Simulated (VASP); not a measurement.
# SrCl2 (Fmmm) in VASP: further runs, part 2 of 2

VASP 6.6.1. The steps go on from the part before.

## 3. Single point, PBE

Contents of INCAR:

```
  ALGO = Normal
  EDIFF = 1E-7
  ENCUT = 520
  GGA = PE
  ISIF = 2
  ISMEAR = 0
  LASPH = True
  LCHARG = True
  LELF = True
  LREAL = False
  LVHAR = True
  LWAVE = False
  NBANDS = 19
  NELM = 80
  PREC = Accurate
  SIGMA = 0.05
```

Contents of KPOINTS:

```
k-points
0
Gamma
  6 6 6
```

Contents of POSCAR:

```
SrCl2
1.0
    0.0000000000      3.6248030883      3.5192262993
    3.4136495103      0.0000000000      3.5192262993
    3.4136495103      3.6248030883      0.0000000000
Sr Cl
1 2
Direct
    0.0000000000      0.0000000000      0.0000000000
    0.2500000000      0.2500000000      0.2500000000
    0.7500000000      0.7500000000      0.7500000000
```

Potentials or basis: VASP PAW PBE potentials, release 64 (Sr_sv, Cl).

Started as:

```console
> cat potpaw_PBE.64/Sr_sv/POTCAR potpaw_PBE.64/Cl/POTCAR > POTCAR
> mpirun -np 1 vasp_std > vasp.out
```

OUTCAR:

```text
EDIFF = 1E-7
   ENCUT = 520
   GGA = PE
   ISIF = 2
   ISMEAR = 0
   LASPH = True
   LREAL = False
   NELM = 80
   PREC = Accurate

 ion  position               nearest neighbor table
   1  0.000  0.000  0.000-   3 3.05   2 3.05   3 3.05   2 3.05   3 3.05   3 3.05   2 3.05   2 3.05

   2  0.250  0.250  0.250-   1 3.05   1 3.05   1 3.05   1 3.05
   3  0.750  0.750  0.750-   1 3.05   1 3.05   1 3.05   1 3.05

  LATTYP: Found a face centered orthorhombic cell.
 ALAT       =     6.8272990206
 B/A-ratio  =     1.0309278351
 C/A-ratio  =     1.0618556701

  Lattice vectors:

 A1 = (   0.0000000000,   3.6248030883,  -3.5192262993)
 A2 = (   3.4136495103,   3.6248030883,   0.0000000000)
 A3 = (   3.4136495103,   0.0000000000,  -3.5192262993)

Analysis of symmetry for initial positions (statically):
=====================================================================
 Subroutine PRICEL returns:
 Original cell was already a primitive cell.

 Routine SETGRP: Setting up the symmetry group for a
 face centered orthorhombic supercell.

 Subroutine GETGRP returns: Found  8 space group operations
 (whereof  8 operations were pure point group operations)
 out of a pool of  8 trial point group operations.

The static configuration has the point symmetry D_2h.

Analysis of symmetry for dynamics (positions and initial velocities):
=====================================================================
 Subroutine PRICEL returns:
 Original cell was already a primitive cell.

 Routine SETGRP: Setting up the symmetry group for a
 face centered orthorhombic supercell.

 Subroutine GETGRP returns: Found  8 space group operations
 (whereof  8 operations were pure point group operations)
 out of a pool of  8 trial point group operations.

The dynamic configuration has the point symmetry D_2h.
[... 116 lines left out ...]
   ISMEAR =     0;   SIGMA  =   0.05  broadening in eV -4-tet -1-fermi 0-gaus
   EFERMI_NEDOS =   21; number of points for ismear=-14 and -15
   IALGO  =     38    algorithm
   IMIX   =      4    mixing-type and parameters
     AMIX     =   0.40;   BMIX     =  1.00
     AMIX_MAG =   1.60;   BMIX_MAG =  1.00
  volume/ion in A,a.u.               =      29.03       195.91
  Fermi-wavevector in a.u.,A,eV,Ry     =   1.065332  2.013186 15.441698  1.134933
  Thomas-Fermi vector in A             =   2.200880
   LORBIT       =      0    0 simple, 1 ext, 2 COOP (PROOUT), +10 PAW based schemes
   GGA     = PE    functional components
   LHFCALC =     F    Hartree Fock is set to
   AEXX    =    0.0000 exact exchange contribution
   IVDW    =     0    specifies the selected vdW correction
   LEPSILON=     F    determine dielectric tensor
   LRPA    =     F    only Hartree local field effects (RPA)
 non-spin polarized calculation
 Gauss-broadening in eV      SIGMA  =   0.05
  energy-cutoff  :      520.00
  volume of cell :       87.09
 maximum number of plane-waves:      2364
 NGX is ok and might be reduce to    40

 number of electron      24.0000002 magnetization

 Free energy of the ion-electron system (eV)
  ---------------------------------------------------
  ext. energy  EPLUGINS =         0.00000000
  ---------------------------------------------------
  free energy    TOTEN  =       -12.76690031 eV

  energy without entropy =      -12.76690031  energy(sigma->0) =      -12.76690031

 E-fermi :   0.5057     XC(G=0):  -8.1735

 val. band max:        0.1893287369   @ k =   0.0000   0.5000   0.5000
 cond. band min:       5.1611518617   @ k =   0.0000   0.0000   0.0000
 fundamental gap:      4.9718231248
 Fermi energy:         0.5057103665

 k-point     1 :       0.0000    0.0000    0.0000
  band No.  band energies     occupation
      1     -32.9912      2.00000
      2     -14.9799      2.00000
      3     -14.9713      2.00000
      4     -14.9619      2.00000
      5     -13.2342      2.00000
      6     -12.4225      2.00000
[... 505 lines left out ...]
      6     -12.6129      2.00000
[... 11 lines left out ...]
     18       8.5390      0.00000
     19       9.6682      0.00000

 [... further k-points ...]

------------------------ aborting loop because EDIFF is reached ----------------------------------------

  FORCE on cell =-STRESS in cart. coord.  units (eV):
  Direction    XX          YY          ZZ          XY          YZ          ZX
  --------------------------------------------------------------------------------------
  -------------------------------------------------------------------------------------
  Total        0.9174643     -0.7127135      0.0671810      0.0000000      0.0000000      0.0000000
  in kB       16.8779306    -13.1112778      1.2358810      0.0000000      0.0000000      0.0000000
  external PRESSURE =       1.6675113 kB  Pullay stress =       0.0000000 kB

 VOLUME and BASIS-vectors are now :
 -----------------------------------------------------------------------------
  energy-cutoff  :      520.00
  volume of cell :       87.09
      direct lattice vectors                 reciprocal lattice vectors
     0.000000000  3.624803088  3.519226299    -0.146470807  0.137938527  0.142076683
     3.413649510  0.000000000  3.519226299     0.146470807 -0.137938527  0.142076683
     3.413649510  3.624803088  0.000000000     0.146470807  0.137938527 -0.142076683

 POSITION                                       TOTAL-FORCE (eV/Angst)
 -----------------------------------------------------------------------------------
      0.00000      0.00000      0.00000         0.000000      0.000000     -0.000000
      1.70682      1.81240      1.75961         0.000000     -0.000000      0.000000
      5.12047      5.43720      5.27884        -0.000000      0.000000      0.000000
 -----------------------------------------------------------------------------------
    total drift:                               -0.000000     -0.000000      0.000000

  FREE ENERGIE OF THE ION-ELECTRON SYSTEM (eV)
  ---------------------------------------------------
  free  energy   TOTEN  =       -12.7669003095 eV

  energy  without entropy=      -12.7669003095  energy(sigma->0) =      -12.76690031
```

stdout:

```text
POSCAR found type information on POSCAR SrCl
 POSCAR found :  2 types and       3 ions
 scaLAPACK will be used
 LDA part: xc-table for (Slater+PW92), standard interpolation
 POSCAR, INCAR and KPOINTS ok, starting setup
 FFT: planning ... GRIDC
 FFT: planning ... GRID_SOFT
 FFT: planning ... GRID
 WAVECAR not read
 entering main loop
```

Run time: 74 s. Hardware: 1 thread of Oxide Virtual Turin-like, shared host; peak memory 0.23 GiB.

What came out:

| Quantity | Value |
| --- | --- |
| Free energy | -12.7669 eV |
| Pressure | 0.2 GPa |
| Band gap on the k mesh | 4.97 eV (least direct gap 5.26 eV) |

Stress tensor (GPa, compression positive):
```
 1.69  0.00  0.00
 0.00 -1.31  0.00
 0.00  0.00  0.12
```

Levels at points of the mesh, in eV from the valence-band top:
| k point | band 8 | band 9 | band 10 | band 11 | band 12 | band 13 | band 14 | band 15 | band 16 | band 17 |
| --- | --- | --- | --- | --- | --- | --- | --- | --- | --- | --- |
| (0.00, 0.00, 0.00) | -2.22 | -2.15 | -0.73 | -0.52 | -0.28 | 4.97 | 5.78 | 6.10 | 8.68 | 8.79 |
| (0.50, 0.00, 0.00) | -1.67 | -1.61 | -1.47 | -1.22 | -1.18 | 6.44 | 6.52 | 7.18 | 7.61 | 8.28 |
| (0.50, 0.50, 0.00) | -2.13 | -1.90 | -0.82 | -0.31 | -0.19 | 5.29 | 6.77 | 7.35 | 7.66 | 7.80 |
| (0.50, 0.00, 0.50) | -2.07 | -1.95 | -0.63 | -0.36 | -0.35 | 5.31 | 6.55 | 7.34 | 7.54 | 7.60 |
| (0.00, 0.50, 0.50) | -2.07 | -1.97 | -0.76 | -0.52 | 0.00 | 5.30 | 6.98 | 7.33 | 7.84 | 7.91 |

Caveat: the cell differs from its parent crystal (strain +e along x and -e along y -0.0300, strain +e along z and -e/2 along x and y +0.0000).

## 4. Single point, PBE

Contents of INCAR:

```
  PREC = Accurate
  ENCUT = 520
  EDIFF = 1E-6
  ISMEAR = 0
  SIGMA = 0.05
  LREAL = False
  LASPH = True
  NELM = 80
  ALGO = Normal
  ISIF = 2
  LWAVE = False
  LCHARG = True
  GGA = PE
  LELF = True
  LVHAR = True
  NBANDS = 19
```

Contents of KPOINTS:

```
Automatic mesh
0
Gamma
  6 6 6
```

Contents of POSCAR:

```
SrCl2
1.0
    0.0000000000      3.5016301678      3.6248030883
    3.4312456418      0.0000000000      3.6248030883
    3.4312456418      3.5016301678      0.0000000000
Sr Cl
1 2
Direct
    0.0000000000      0.0000000000      0.0000000000
    0.2500000000      0.2500000000      0.2500000000
    0.7500000000      0.7500000000      0.7500000000
```

Started as:

```console
> cat potpaw_PBE.64/Sr_sv/POTCAR potpaw_PBE.64/Cl/POTCAR > POTCAR
> mpirun -np 1 vasp_std > vasp.out
```

Run time: 87 s. Hardware: 1 thread of Oxide Virtual Turin-like, shared host; peak memory 0.23 GiB.

It converged, with:

```yaml
Free_energy: -12.7706 eV
Pressure: 0.2 GPa
Band_gap_on_the_k_mesh: 5.01 eV (least direct gap 5.30 eV)
```

Stress tensor (GPa, compression positive):
```
 1.41  0.00  0.00
 0.00  0.37  0.00
 0.00  0.00 -1.31
```

Levels at points of the mesh, in eV from the valence-band top:
```tsv
k point	band 8	band 9	band 10	band 11	band 12	band 13	band 14	band 15	band 16	band 17
(0.00, 0.00, 0.00)	-2.20	-2.11	-0.70	-0.45	-0.29	5.01	5.83	6.11	8.71	8.84
(0.50, 0.00, 0.00)	-1.63	-1.58	-1.43	-1.19	-1.15	6.48	6.55	7.22	7.65	8.31
(0.50, 0.50, 0.00)	-2.02	-1.93	-0.55	-0.37	-0.32	5.35	6.59	7.38	7.58	7.63
(0.50, 0.00, 0.50)	-2.08	-1.88	-0.78	-0.32	-0.12	5.33	6.84	7.38	7.73	7.85
(0.00, 0.50, 0.50)	-2.04	-1.92	-0.73	-0.45	0.00	5.34	6.98	7.37	7.85	7.93
```

Caveat: the cell differs from its parent crystal (strain +e along x and -e along y -0.0100, strain +e along z and -e/2 along x and y +0.0300). A k mesh can miss the band edges.

## 5. Summary

```tsv
cell	gap on the mesh (eV)	pressure (GPa)
a = 5.053, b = 5.005, c = 4.878 Å, angles 61.5, 60.5, 58.0°, 3 atoms	4.93	0.2
a = 5.052, b = 4.903, c = 4.979 Å, angles 61.5, 58.5, 60.0°, 3 atoms	4.97	0.2
a = 5.040, b = 4.991, c = 4.903 Å, angles 61.2, 60.2, 58.5°, 3 atoms	5.01	0.2
```

Alike in all rows: task single point; level PBE; potentials or basis VASP PAW PBE potentials, release 64 (Sr_sv, Cl); no spin polarisation; k mesh 6 × 6 × 6; cutoff (eV) 520; smearing gaussian 0.05 eV.

Absolute energies hang on the potentials; compare differences alone.
